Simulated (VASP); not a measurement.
Runs of VASP 6.6.1 on Mn. The structure is that of space group Fm-3m (No. 225), or close to it. The cells are those of the table. 

```tsv
cell	k mesh	cutoff (eV)	gap on the mesh (eV)	pressure (GPa)
a = 2.455 Å, angles 60.0°, 1 atom	25 × 25 × 25	520	none	0.3
a = 2.455 Å, angles 60.0°, 1 atom	17 × 17 × 17	520	none	0.3
a = 2.352 Å, angles 60.0°, 1 atom	17 × 17 × 17	520	none	(a)
a = 2.422 Å, angles 60.0°, 1 atom	17 × 17 × 17	520	none	14.2
a = 2.455 Å, angles 60.0°, 1 atom	8 × 8 × 8	550	none	0.2
```

Alike in all rows: task single point; level r2SCAN; potentials or basis VASP PAW PBE potentials, release 64 (Mn_pv); no spin polarisation; smearing fermi-dirac 0.1 eV.

Question: Estimate the missing entries.

Answer: (a) 52.6.

Caveats: some runs use coarse meshes; the PAW data sets were made with another functional, which shifts forces and pressure a little; the run has no spin polarisation.

A gap of «none» marks levels without a gap at the run's occupations.

Cost: 5 timed runs behind this (r2SCAN single point) needed 29 s to 6.1 min of wall time each (median 2.3 min), on one MPI rank of AMD EPYC 7R13 or AMD EPYC 7R43 (Zen 3). Launch command: `mpirun -np 1 vasp_std > vasp.out`. The hosts were shared, so the times are rough.
